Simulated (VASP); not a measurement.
# KPd2Se2I (P4/mmm) in VASP: notebook

Runs on KPd2Se2I. Level: PBE. Tasks: single point.

All numbers are computed with VASP 6.6.1; they aren't measurements. Logs are shortened: lines on timing, memory, paths and dates and some standing lists are left out, and cuts for length are marked.

## 1. The cell of the first run

Symmetry: P4/mmm, No. 123, tetragonal system. Conventional cell: a = 4.055 Å, b = 4.055 Å, c = 10.912 Å, α = 90.00°, β = 90.00°, γ = 90.00°. Within 3.8 Å of K (site symmetry 4/mmm) lie 4 Pd at 2.87 Å and 2 Se at 3.04 Å. Within 3.8 Å of Pd (site symmetry 4/mmm) lie 4 K at 2.87 Å. Within 3.2 Å of Pd (site symmetry 4/mmm) lie 2 Se at 2.42 Å and 4 I at 2.87 Å. Se (site symmetry 4mm) has 1 Pd at 2.42 Å and 1 K at 3.04 Å within 3.2 Å. Within 3.8 Å of I (site symmetry 4/mmm) lie 4 Pd at 2.87 Å and 8 Se at 3.75 Å.

The cell was generated, and may not be a known phase.

## 2. Single point, PBE

Contents of INCAR:

```
SYSTEM = KPd2Se2I
  ALGO = Normal
  EDIFF = 1E-6
  ENCUT = 500
  GGA = PE
  GGA_COMPAT = .False.
  ISIF = 2
  ISMEAR = 0
  LASPH = .True.
  LCHARG = .True.
  LELF = .True.
  LREAL = .False.
  LVHAR = .True.
  LWAVE = .False.
  NBANDS = 33
  NELM = 120
  PREC = Accurate
  SIGMA = 0.15
```

Contents of KPOINTS:

```
k-points
0
Gamma
  3 3 2
  0 0 0
```

Contents of POSCAR:

```
KPd2Se2I
1.0
    4.0548556049      0.0000000000      0.0000000000
    0.0000000000      4.0548556049      0.0000000000
    0.0000000000      0.0000000000     10.9118332226
K Pd Se I
1 2 2 1
Direct
    0.5000000000      0.5000000000      0.5000000000
    0.0000000000      0.0000000000      0.5000000000
    0.5000000000      0.5000000000      0.0000000000
    0.5000000000      0.5000000000      0.2213501434
    0.5000000000      0.5000000000      0.7786498566
    0.0000000000      0.0000000000      0.0000000000
```

Potentials or basis: VASP PAW PBE potentials, release 64 (K_sv, Pd, Se, I).

Command:

```console
$ cat potpaw_PBE.64/K_sv/POTCAR potpaw_PBE.64/Pd/POTCAR potpaw_PBE.64/Se/POTCAR potpaw_PBE.64/I/POTCAR > POTCAR
$ mpirun -np 1 vasp_std > vasp.out
```

OUTCAR:

```text
SYSTEM = KPd2Se2I
   EDIFF = 1E-6
   ENCUT = 500
   GGA = PE
   ISIF = 2
   ISMEAR = 0
   LASPH = .True.
   LREAL = .False.
   NELM = 120
   PREC = Accurate

 ion  position               nearest neighbor table
   1  0.500  0.500  0.500-   2 2.87   2 2.87   2 2.87   2 2.87   5 3.04   4 3.04
   2  0.000  0.000  0.500-   1 2.87   1 2.87   1 2.87   1 2.87
   3  0.500  0.500  0.000-   4 2.42   5 2.42   6 2.87   6 2.87   6 2.87   6 2.87
   4  0.500  0.500  0.221-   3 2.42   1 3.04
   5  0.500  0.500  0.779-   3 2.42   1 3.04
   6  0.000  0.000  0.000-   3 2.87   3 2.87   3 2.87   3 2.87

  LATTYP: Found a simple tetragonal cell.
 ALAT       =     4.0548556049
 C/A-ratio  =     2.6910534643

  Lattice vectors:

 A1 = (   4.0548556049,   0.0000000000,   0.0000000000)
 A2 = (   0.0000000000,   4.0548556049,   0.0000000000)
 A3 = (   0.0000000000,   0.0000000000,  10.9118332226)

Analysis of symmetry for initial positions (statically):
=====================================================================
 Subroutine PRICEL returns:
 Original cell was already a primitive cell.

 Routine SETGRP: Setting up the symmetry group for a
 simple tetragonal supercell.

 Subroutine GETGRP returns: Found 16 space group operations
 (whereof 16 operations were pure point group operations)
 out of a pool of 16 trial point group operations.

The static configuration has the point symmetry D_4h.

Analysis of symmetry for dynamics (positions and initial velocities):
=====================================================================
 Subroutine PRICEL returns:
 Original cell was already a primitive cell.

 Routine SETGRP: Setting up the symmetry group for a
 simple tetragonal supercell.

 Subroutine GETGRP returns: Found 16 space group operations
 (whereof 16 operations were pure point group operations)
 out of a pool of 16 trial point group operations.

The dynamic configuration has the point symmetry D_4h.

 Subroutine INISYM returns: Found 16 space group operations
 (whereof 16 operations are pure point group operations),
 and found     1 'primitive' translations

----------------------------------------------------------------------------------------

                                     Primitive cell

  volume of cell :     179.4108

  direct lattice vectors                    reciprocal lattice vectors
     4.054855605  0.000000000  0.000000000     0.246617906  0.000000000  0.000000000
     0.000000000  4.054855605  0.000000000     0.000000000  0.246617906  0.000000000
     0.000000000  0.000000000 10.911833223     0.000000000  0.000000000  0.091643629

  length of vectors
     4.054855605  4.054855605 10.911833223     0.246617906  0.246617906  0.091643629

  position of ions in fractional coordinates (direct lattice)
     0.500000000  0.500000000  0.500000000
     0.000000000  0.000000000  0.500000000
     0.500000000  0.500000000  0.000000000
     0.500000000  0.500000000  0.221350143
     0.500000000  0.500000000  0.778649857
     0.000000000  0.000000000  0.000000000

  ion indices of the primitive-cell ions
   primitive index   ion index
                 1           1
                 2           2
                 3           3
                 4           4
                 5           5
                 6           6

----------------------------------------------------------------------------------------

 KPOINTS: k-points

Automatic generation of k-mesh.
 Grid dimensions read from file:
 generate k-points for:    3    3    2

 Generating k-lattice:

  Cartesian coordinates                     Fractional coordinates (reciprocal lattice)
     0.082205969  0.000000000  0.000000000     0.333333333  0.000000000  0.000000000
     0.000000000  0.082205969  0.000000000     0.000000000  0.333333333  0.000000000
     0.000000000  0.000000000  0.045821815     0.000000000  0.000000000  0.500000000

  Length of vectors
     0.082205969  0.082205969  0.045821815

  Shift w.r.t. Gamma in fractional coordinates (k-lattice)
     0.000000000  0.000000000  0.000000000

 Subroutine IBZKPT returns following result:
 ===========================================

 Found      6 irreducible k-points:

 Following reciprocal coordinates:
            Coordinates               Weight
  0.000000  0.000000  0.000000      1.000000
  0.333333  0.000000  0.000000      4.000000
  0.333333  0.333333  0.000000      4.000000
  0.000000  0.000000  0.500000      1.000000
  0.333333  0.000000  0.500000      4.000000
  0.333333  0.333333  0.500000      4.000000
   k-points           NKPTS =      6   k-points in BZ     NKDIM =      6   number of bands    NBANDS=     33
   number of dos      NEDOS =    301   number of ions     NIONS =      6
   total plane-waves  NPLWV =  72000
   dimension x,y,z NGX =    30 NGY =   30 NGZ =   80
   dimension x,y,z NGXF=    60 NGYF=   60 NGZF=  160
   ions per type =               1   2   2   1
   NGX,Y,Z   is equivalent  to a cutoff of  12.30, 12.30, 12.19 a.u.
   NGXF,Y,Z  is equivalent  to a cutoff of  24.60, 24.60, 24.38 a.u.
 SYSTEM =  KPd2Se2I
   PREC   = accura    normal or accurate (medium, high low for compatibility)
   ISTART =      0    job   : 0-new  1-cont  2-samecut
   ICHARG =      2    charge: 1-file 2-atom 10-const
   ISPIN  =      1    spin polarized calculation?
   LNONCOLLINEAR =      F non collinear calculations
   LSORBIT =      F    spin-orbit coupling
   LASPH  =      T    aspherical Exc in radial PAW
   ENCUT  =  500.0 eV  36.75 Ry    6.06 a.u.   7.39  7.39 19.89*2*pi/ulx,y,z
   NELM   =    120;   NELMIN=  2; NELMDL= -5     # of ELM steps
   EDIFF  = 0.1E-05   stopping-criterion for ELM
   LREAL  =      F    real-space projection
   EDIFFG = 0.1E-04   stopping-criterion for IOM
   NSW    =      0    number of steps for IOM
   IBRION =     -1    ionic relax: 0-MD 1-quasi-New 2-CG
   NFREE  =      0    steps in history (QN), initial steepest desc. (CG)
   ISIF   =      2    stress and relaxation
   ISYM   =      2    0-nonsym 1-usesym 2-fastsym
   POTIM  = 0.5000    time-step for ionic-motion
   TEBEG  =    0.0;   TEEND  =   0.0 temperature during run
   PSTRESS=    0.0 pullay stress
   NELECT =      48.0000    total number of electrons
   NUPDOWN=      -1.0000    fix difference up-down
   EMIN   =  10.00;   EMAX   =-10.00  energy-range for DOS
   EFERMI =   0.00;   METHOD = LEGACY
   ISMEAR =     0;   SIGMA  =   0.15  broadening in eV -4-tet -1-fermi 0-gaus
   EFERMI_NEDOS =   21; number of points for ismear=-14 and -15
   IALGO  =     38    algorithm
   IMIX   =      4    mixing-type and parameters
     AMIX     =   0.40;   BMIX     =  1.00
     AMIX_MAG =   1.60;   BMIX_MAG =  1.00
  volume/ion in A,a.u.               =      29.90       201.79
  Fermi-wavevector in a.u.,A,eV,Ry     =   1.054887  1.993446 15.140367  1.112786
  Thomas-Fermi vector in A             =   2.190064
   LORBIT       =      0    0 simple, 1 ext, 2 COOP (PROOUT), +10 PAW based schemes
   GGA     = PE    functional components
   LHFCALC =     F    Hartree Fock is set to
   AEXX    =    0.0000 exact exchange contribution
   IVDW    =     0    specifies the selected vdW correction
   LEPSILON=     F    determine dielectric tensor
   LRPA    =     F    only Hartree local field effects (RPA)
 non-spin polarized calculation
 Gauss-broadening in eV      SIGMA  =   0.15
  energy-cutoff  :      500.00
  volume of cell :      179.41
 maximum number of plane-waves:      4584
 NGX is ok and might be reduce to    30

 number of electron      48.0000004 magnetization

 Free energy of the ion-electron system (eV)
  ---------------------------------------------------
  ext. energy  EPLUGINS =         0.00000000
  ---------------------------------------------------
  free energy    TOTEN  =       -17.24456273 eV

  energy without entropy =      -17.20460702  energy(sigma->0) =      -17.22458487

 E-fermi :   2.4718     XC(G=0):  -8.7585

 val. band max:        2.4596377326   @ k =   0.0000   0.0000   0.0000
 cond. band min:       2.5006693742   @ k =   0.0000   0.0000   0.5000
 fundamental gap:      0.0410316416
 Fermi energy:         2.4717950254

 k-point     1 :       0.0000    0.0000    0.0000
  band No.  band energies     occupation
      1     -27.3744      2.00000
      2     -11.1206      2.00000
      3     -11.0233      2.00000
      4     -10.9240      2.00000
      5     -10.9240      2.00000
      6      -9.5191      2.00000
[... 25 lines left out ...]
     32       9.0903      0.00000
     33       9.7759      0.00000

 k-point     2 :       0.3333    0.0000    0.0000
  band No.  band energies     occupation
      1     -27.3632      2.00000
      2     -11.1087      2.00000
      3     -10.9995      2.00000
      4     -10.9535      2.00000
      5     -10.6988      2.00000
      6      -9.5580      2.00000
[... 25 lines left out ...]
     32       8.8935      0.00000
     33       9.3804      0.00000

 k-point     3 :       0.3333    0.3333    0.0000
  band No.  band energies     occupation
      1     -27.3569      2.00000
      2     -11.0894      2.00000
      3     -11.0470      2.00000
      4     -10.9733      2.00000
      5     -10.4944      2.00000
      6      -9.4997      2.00000
[... 25 lines left out ...]
     32       8.8426      0.00000
     33       9.5776      0.00000

 k-point     4 :       0.0000    0.0000    0.5000
  band No.  band energies     occupation
      1     -27.3744      2.00000
      2     -11.1921      2.00000
      3     -10.9353      2.00000
      4     -10.9240      2.00000
      5     -10.9240      2.00000
      6      -9.5257      2.00000
[... 25 lines left out ...]
     32       9.5574      0.00000
     33      10.1776      0.00000

 k-point     5 :       0.3333    0.0000    0.5000
  band No.  band energies     occupation
      1     -27.3632      2.00000
      2     -11.1086      2.00000
      3     -11.0219      2.00000
      4     -10.9535      2.00000
      5     -10.6744      2.00000
      6      -9.4191      2.00000
[... 25 lines left out ...]
     32       8.8530      0.00000
     33       9.3070      0.00000

 k-point     6 :       0.3333    0.3333    0.5000
  band No.  band energies     occupation
      1     -27.3569      2.00000
      2     -11.0894      2.00000
      3     -11.0470      2.00000
      4     -10.9838      2.00000
      5     -10.4889      2.00000
      6      -9.3645      2.00000
[... 25 lines left out ...]
     32       8.9553      0.00000
     33       9.2316      0.00000

------------------------ aborting loop because EDIFF is reached ----------------------------------------

  FORCE on cell =-STRESS in cart. coord.  units (eV):
  Direction    XX          YY          ZZ          XY          YZ          ZX
  --------------------------------------------------------------------------------------
  -------------------------------------------------------------------------------------
  Total       -0.0657319     -0.0657319      0.0530408      0.0000000      0.0000000     -0.0000000
  in kB       -0.5870001     -0.5870001      0.4736662      0.0000000      0.0000000     -0.0000000
  external PRESSURE =      -0.2334447 kB  Pullay stress =       0.0000000 kB

 VOLUME and BASIS-vectors are now :
 -----------------------------------------------------------------------------
  energy-cutoff  :      500.00
  volume of cell :      179.41
      direct lattice vectors                 reciprocal lattice vectors
     4.054855605  0.000000000  0.000000000     0.246617906  0.000000000  0.000000000
     0.000000000  4.054855605  0.000000000     0.000000000  0.246617906  0.000000000
     0.000000000  0.000000000 10.911833223     0.000000000  0.000000000  0.091643629

 POSITION                                       TOTAL-FORCE (eV/Angst)
 -----------------------------------------------------------------------------------
      2.02743      2.02743      5.45592        -0.000000      0.000000      0.000000
      0.00000      0.00000      5.45592        -0.000000      0.000000      0.000000
      2.02743      2.02743      0.00000        -0.000000      0.000000      0.000000
      2.02743      2.02743      2.41534        -0.000000     -0.000000     -0.018981
      2.02743      2.02743      8.49650         0.000000     -0.000000      0.018981
      0.00000      0.00000      0.00000        -0.000000      0.000000      0.000000
 -----------------------------------------------------------------------------------
    total drift:                                0.000000      0.000000      0.000000

  FREE ENERGIE OF THE ION-ELECTRON SYSTEM (eV)
  ---------------------------------------------------
  free  energy   TOTEN  =       -17.2445627290 eV

  energy  without entropy=      -17.2046070174  energy(sigma->0) =      -17.22458487
```

It took 65 s on 1 thread of Intel Xeon 8481C, shared host; peak memory 0.27 GiB.

Results:

- Free energy: -17.2446 eV
- Pressure: 0.0 GPa
- Largest force: 0.019 eV/Å
- Band gap on the k mesh: zero (bands 24 and 25 overlap by 0.93 eV)

Forces in eV/Å, atoms in the order of the input:
```
K    0.000  0.000  0.000
Pd   0.000  0.000  0.000
Pd   0.000  0.000  0.000
Se   0.000  0.000 -0.019
Se   0.000  0.000  0.019
I    0.000  0.000  0.000
```

Stress tensor (GPa, compression positive):
```
-0.06  0.00  0.00
 0.00 -0.06  0.00
 0.00  0.00  0.05
```

Levels at points of the mesh, in eV from the Fermi level:
| k point | band 22 | band 23 | band 24 | band 25 | band 26 | band 27 |
| --- | --- | --- | --- | --- | --- | --- |
| (0.00, 0.00, 0.00) | -0.97 | -0.14 | -0.01 | -0.01 | 0.27 | 0.27 |
| (0.00, 0.00, 0.50) | -0.83 | 0.03 | 0.03 | 0.14 | 0.23 | 0.23 |

Caveat: the k points lie up to 0.52 Å⁻¹ apart, too coarse for converged energies and pressures of a metal; spin-orbit coupling is left out, which moves the levels of the heavy elements.

## 3. Single point, PBE

This run uses another cell than the first one, of 27.37 Å³/atom.

Contents of INCAR:

```
  PREC = Accurate
  ENCUT = 500
  EDIFF = 1E-6
  ISMEAR = 0
  SIGMA = 0.15
  LREAL = False
  LASPH = True
  NELM = 120
  ALGO = Normal
  ISIF = 2
  LWAVE = False
  LCHARG = False
  GGA = PE
  NBANDS = 33
  GGA_COMPAT = False
```

Contents of KPOINTS:

```
regular mesh
0
Gamma
  3 3 2
```

Contents of POSCAR:

```
KPd2Se2I
1.0
    4.0645593430      0.0000000000      0.0000000000
    0.0000000000      4.0645593430      0.0000000000
    0.0000000000      0.0000000000      9.9407567424
K Pd Se I
1 2 2 1
Direct
    0.5000000000      0.5000000000      0.5000000000
    0.5000000000      0.5000000000      0.8634257969
    0.5000000000      0.5000000000      0.1365742031
    0.0000000000      0.0000000000      0.1280301853
    0.0000000000      0.0000000000      0.8719698147
    0.0000000000      0.0000000000      0.5000000000
```

Potentials or basis: VASP PAW PBE potentials, release 64 (K_sv, Pd, Se, I).

Command:

```console
$ cat potpaw_PBE.64/K_sv/POTCAR potpaw_PBE.64/Pd/POTCAR potpaw_PBE.64/Se/POTCAR potpaw_PBE.64/I/POTCAR > POTCAR
$ mpirun -np 1 vasp_std > vasp.out
```

It took 47 s on 1 thread of Intel Xeon (Emerald Rapids), shared host; peak memory 0.26 GiB.

It converged, with:

```yaml
Free_energy: -20.1038 eV
Pressure: 0.2 GPa
Largest_force: 0.020 eV/Å
Band_gap_on_the_k_mesh: zero (bands 24 and 25 overlap by 0.82 eV)
```

Forces in eV/Å, atoms in the order of the input:
```
K    0.000  0.000  0.000
Pd   0.000  0.000  0.020
Pd   0.000  0.000 -0.020
Se   0.000  0.000  0.001
Se   0.000  0.000 -0.001
I    0.000  0.000  0.000
```

Stress tensor (GPa, compression positive):
```
0.08 0.00 0.00
0.00 0.08 0.00
0.00 0.00 0.50
```

Levels at points of the mesh, in eV from the Fermi level:
```csv
k point,band 23,band 24,band 25,band 26,band 27,band 28
"(0.00, 0.00, 0.00)",-0.72,-0.65,-0.65,0.18,1.21,2.73
"(0.00, 0.00, 0.50)",-0.81,-0.60,-0.60,0.19,0.21,2.50
```

Caveat: the k points lie up to 0.52 Å⁻¹ apart, too coarse for converged energies and pressures of a metal; spin-orbit coupling is left out, which moves the levels of the heavy elements.

The gap in the log of VASP goes by the Fermi energy; the results here count the filled bands.